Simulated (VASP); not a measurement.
# Rb4O (I4/m) in VASP: further runs

Runs on Rb4O. Level: PBE. Tasks: single point, relaxation of cell and atoms.

Everything below comes from runs of VASP 6.6.1. Logs are shortened: lines on timing, memory, paths and dates and some standing lists are left out, and cuts for length are marked.

### Step 1. The cell of the first run

The structure is tetragonal, space group I4/m (No. 87). The conventional cell has a = 7.982 Å, b = 7.982 Å, c = 4.988 Å, α = 90.00°, β = 90.00°, γ = 90.00°. Rb (site symmetry m) has 9 Rb at 3.52 to 3.59 Å and 3 O at 3.56 to 3.57 Å within 4.6 Å. Within 4.7 Å of O (site symmetry 4/m) lie 12 Rb at 3.56 to 3.57 Å.

The cell was generated, and may not be a known phase.

### Step 2. Single point, PBE

Contents of INCAR:

```
ALGO = Normal
EDIFF = 1E-6
ENCUT = 520
GGA = PE
ISIF = 2
ISMEAR = 0
LASPH = T
LCHARG = T
LELF = T
LREAL = F
LVHAR = T
LWAVE = F
NBANDS = 29
NELM = 80
PREC = Accurate
SIGMA = 0.1
```

Contents of KPOINTS:

```
k-points
0
Gamma
  4 4 4
```

Contents of POSCAR:

```
Rb4O
1.0
   -3.9909547500      3.9909547500      2.4939450600
    3.9909547500     -3.9909547500      2.4939450600
    3.9909547500      3.9909547500     -2.4939450600
Rb O
4 1
Direct
    0.5981912200      0.8028434700      0.4010346800
    0.8028434700      0.4018087800      0.2046522500
    0.1971565300      0.5981912200      0.7953477500
    0.4018087800      0.1971565300      0.5989653200
    0.0000000000      0.0000000000      0.0000000000
```

Potentials or basis: VASP PAW PBE potentials, release 64 (Rb_sv, O).

Launch:

```console
$ cat potpaw_PBE.64/Rb_sv/POTCAR potpaw_PBE.64/O/POTCAR > POTCAR
$ mpirun -np 1 vasp_std > vasp.out
```

OUTCAR:

```text
EDIFF = 1E-6
   ENCUT = 520
   GGA = PE
   ISIF = 2
   ISMEAR = 0
   LASPH = T
   LREAL = F
   NELM = 80
   PREC = Accurate

 ion  position               nearest neighbor table
   1  0.598  0.803  0.401-   4 3.52   2 3.52   2 3.52   3 3.52   3 3.52   5 3.56   5 3.56   5 3.57
                             4 3.58   4 3.58   3 3.59   2 3.59   3 5.05   2 5.05   4 5.08
   2  0.803  0.402  0.205-   3 3.52   1 3.52   1 3.52   4 3.52   4 3.52   5 3.56   5 3.56   5 3.57
                             3 3.58   3 3.58   4 3.59   1 3.59   4 5.05   1 5.05   3 5.08
   3  0.197  0.598  0.795-   2 3.52   4 3.52   4 3.52   1 3.52   1 3.52   5 3.56   5 3.56   5 3.57
                             2 3.58   2 3.58   1 3.59   4 3.59   1 5.05   4 5.05   2 5.08
   4  0.402  0.197  0.599-   1 3.52   3 3.52   3 3.52   2 3.52   2 3.52   5 3.56   5 3.56   5 3.57
                             1 3.58   1 3.58   2 3.59   3 3.59   2 5.05   3 5.05   1 5.08
   5  0.000  0.000  0.000-   1 3.56   4 3.56   1 3.56   4 3.56   3 3.56   2 3.56   3 3.56   2 3.56
                             2 3.57   3 3.57   1 3.57   4 3.57

  LATTYP: Found a body centered tetragonal cell.
 ALAT       =     7.9819095000
 C/A-ratio  =     0.6248993577

  Lattice vectors:

 A1 = (  -3.9909547500,   3.9909547500,   2.4939450600)
 A2 = (   3.9909547500,  -3.9909547500,   2.4939450600)
 A3 = (   3.9909547500,   3.9909547500,  -2.4939450600)

Analysis of symmetry for initial positions (statically):
=====================================================================
 Subroutine PRICEL returns:
 Original cell was already a primitive cell.

 Routine SETGRP: Setting up the symmetry group for a
 body centered tetragonal supercell.

 Subroutine GETGRP returns: Found  8 space group operations
 (whereof  8 operations were pure point group operations)
 out of a pool of 16 trial point group operations.

The static configuration has the point symmetry C_4h.

Analysis of symmetry for dynamics (positions and initial velocities):
=====================================================================
 Subroutine PRICEL returns:
 Original cell was already a primitive cell.

 Routine SETGRP: Setting up the symmetry group for a
 body centered tetragonal supercell.

 Subroutine GETGRP returns: Found  8 space group operations
 (whereof  8 operations were pure point group operations)
 out of a pool of 16 trial point group operations.

The dynamic configuration has the point symmetry C_4h.

 Subroutine INISYM returns: Found  8 space group operations
[... 93 lines left out ...]
   LREAL  =      F    real-space projection
   EDIFFG = 0.1E-04   stopping-criterion for IOM
   NSW    =      0    number of steps for IOM
   IBRION =     -1    ionic relax: 0-MD 1-quasi-New 2-CG
   NFREE  =      0    steps in history (QN), initial steepest desc. (CG)
   ISIF   =      2    stress and relaxation
   ISYM   =      2    0-nonsym 1-usesym 2-fastsym
   POTIM  = 0.5000    time-step for ionic-motion
   TEBEG  =    0.0;   TEEND  =   0.0 temperature during run
   PSTRESS=    0.0 pullay stress
   NELECT =      42.0000    total number of electrons
   NUPDOWN=      -1.0000    fix difference up-down
   EMIN   =  10.00;   EMAX   =-10.00  energy-range for DOS
   EFERMI =   0.00;   METHOD = LEGACY
   ISMEAR =     0;   SIGMA  =   0.10  broadening in eV -4-tet -1-fermi 0-gaus
   EFERMI_NEDOS =   21; number of points for ismear=-14 and -15
   IALGO  =     38    algorithm
   IMIX   =      4    mixing-type and parameters
     AMIX     =   0.40;   BMIX     =  1.00
     AMIX_MAG =   1.60;   BMIX_MAG =  1.00
  volume/ion in A,a.u.               =      31.78       214.45
  Fermi-wavevector in a.u.,A,eV,Ry     =   1.050649  1.985439 15.018980  1.103864
  Thomas-Fermi vector in A             =   2.185661
   LORBIT       =      0    0 simple, 1 ext, 2 COOP (PROOUT), +10 PAW based schemes
   GGA     = PE    functional components
   LHFCALC =     F    Hartree Fock is set to
   AEXX    =    0.0000 exact exchange contribution
   IVDW    =     0    specifies the selected vdW correction
   LEPSILON=     F    determine dielectric tensor
   LRPA    =     F    only Hartree local field effects (RPA)
 non-spin polarized calculation
 Gauss-broadening in eV      SIGMA  =   0.10
  energy-cutoff  :      520.00
  volume of cell :      158.89
 maximum number of plane-waves:      4303
 NGX is ok and might be reduce to    48

 number of electron      42.0000004 magnetization

 Free energy of the ion-electron system (eV)
  ---------------------------------------------------
  ext. energy  EPLUGINS =         0.00000000
  ---------------------------------------------------
  free energy    TOTEN  =        -6.71472804 eV

  energy without entropy =       -6.69084785  energy(sigma->0) =       -6.70278795

 E-fermi :   3.2023     XC(G=0):  -8.2067

 val. band max:        3.1364962925   @ k =   0.5000  -0.0000   0.0000
 cond. band min:       3.2205511586   @ k =   0.2500   0.2500   0.0000
 fundamental gap:      0.0840548661
 Fermi energy:         3.2022924871

 k-point     1 :       0.0000    0.0000    0.0000
  band No.  band energies     occupation
      1     -26.6943      2.00000
      2     -26.3919      2.00000
      3     -26.3919      2.00000
      4     -26.3867      2.00000
      5     -12.7974      2.00000
      6     -11.3602      2.00000
[... 437 lines left out ...]
     28       5.0390      0.00000
     29       6.3368      0.00000

------------------------ aborting loop because EDIFF is reached ----------------------------------------

  FORCE on cell =-STRESS in cart. coord.  units (eV):
  Direction    XX          YY          ZZ          XY          YZ          ZX
  --------------------------------------------------------------------------------------
  -------------------------------------------------------------------------------------
  Total        5.6094801      5.6094801      5.4261016      0.0000000      0.0000000      0.0000000
  in kB       56.5630365     56.5630365     54.7139438      0.0000004      0.0000000      0.0000000
  external PRESSURE =      55.9466722 kB  Pullay stress =       0.0000000 kB

 VOLUME and BASIS-vectors are now :
 -----------------------------------------------------------------------------
  energy-cutoff  :      520.00
  volume of cell :      158.89
      direct lattice vectors                 reciprocal lattice vectors
    -3.990954750  3.990954750  2.493945060     0.000000000  0.125283305  0.200485571
     3.990954750 -3.990954750  2.493945060     0.125283305  0.000000000  0.200485571
     3.990954750  3.990954750 -2.493945060     0.125283305  0.125283305  0.000000000

 POSITION                                       TOTAL-FORCE (eV/Angst)
 -----------------------------------------------------------------------------------
      2.41727      0.78375      2.49395        -1.237571      0.657116      0.000000
     -0.78375      2.41727      2.49395        -0.657116     -1.237571      0.000000
      4.77471      1.57369     -0.00000         0.657116      1.237571      0.000000
      1.57369      3.20720     -0.00000         1.237571     -0.657116     -0.000000
      0.00000      0.00000      0.00000        -0.000000      0.000000     -0.000000
 -----------------------------------------------------------------------------------
    total drift:                                0.000000      0.000000     -0.000000

  FREE ENERGIE OF THE ION-ELECTRON SYSTEM (eV)
  ---------------------------------------------------
  free  energy   TOTEN  =        -6.7147280371 eV

  energy  without entropy=       -6.6908478532  energy(sigma->0) =       -6.70278795
```

OSZICAR:

```text
N       E                     dE             d eps       ncg     rms          rms(c)
DAV:   1     0.261907487290E+03    0.26191E+03   -0.18856E+04   812   0.126E+03
DAV:   2     0.533437173369E+01   -0.25657E+03   -0.25152E+03  1155   0.260E+02
DAV:   3    -0.110004591872E+02   -0.16335E+02   -0.15941E+02  1022   0.635E+01
DAV:   4    -0.116185433430E+02   -0.61808E+00   -0.61109E+00  1291   0.856E+00
DAV:   5    -0.116261743627E+02   -0.76310E-02   -0.76252E-02  1038   0.111E+00    0.112E+01
DAV:   6    -0.776793920394E+01    0.38582E+01   -0.39050E+01   913   0.133E+01    0.110E+01
DAV:   7    -0.702393187869E+01    0.74401E+00   -0.99063E+00   917   0.768E+00    0.323E+00
DAV:   8    -0.693923579588E+01    0.84696E-01   -0.41306E+00  1089   0.438E+00    0.443E+00
DAV:   9    -0.670649811421E+01    0.23274E+00   -0.19056E+00   961   0.288E+00    0.688E-01
DAV:  10    -0.672183181659E+01   -0.15334E-01   -0.15063E-01   923   0.111E+00    0.695E-01
DAV:  11    -0.671483046189E+01    0.70014E-02   -0.27455E-02   960   0.399E-01    0.143E-01
DAV:  12    -0.671482046824E+01    0.99936E-05   -0.92662E-03  1042   0.191E-01    0.105E-01
DAV:  13    -0.671472956698E+01    0.90901E-04   -0.18562E-03   947   0.921E-02    0.285E-02
DAV:  14    -0.671473045195E+01   -0.88497E-06   -0.19194E-04   918   0.350E-02    0.159E-02
DAV:  15    -0.671472892688E+01    0.15251E-05   -0.13762E-05   971   0.124E-02    0.746E-03
DAV:  16    -0.671472797346E+01    0.95341E-06   -0.10057E-05   880   0.751E-03    0.268E-03
DAV:  17    -0.671472803705E+01   -0.63591E-07   -0.54787E-07   610   0.278E-03
   1 F= -.67147280E+01 E0= -.67027879E+01  d E =-.238802E-01
```

Run time: 2.4 min. Hardware: 1 thread of Intel Xeon Platinum 8259CL at 2.50GHz (Skylake/Cascade Lake), shared host; peak memory 0.32 GiB.

What came out:

```yaml
Free_energy: -6.7147 eV
Pressure: 5.6 GPa
Largest_force: 1.401 eV/Å
Band_gap_on_the_k_mesh: zero (bands 21 and 22 overlap by 0.52 eV)
```

Forces in eV/Å, atoms in the order of the input:
```
Rb  -1.238  0.657  0.000
Rb  -0.657 -1.238  0.000
Rb   0.657  1.238  0.000
Rb   1.238 -0.657  0.000
O    0.000  0.000  0.000
```

Stress tensor (GPa, compression positive):
```
5.66 0.00 0.00
0.00 5.66 0.00
0.00 0.00 5.47
```

Caveat: the k points lie up to 0.37 Å⁻¹ apart, too coarse for converged energies and pressures of a metal; forces of over 1 eV/Å act on the atoms, so gaps and moduli don't describe the material at rest.

(Continued in part 2 of 2.)

The gap in the log of VASP goes by the Fermi energy; the results here count the filled bands.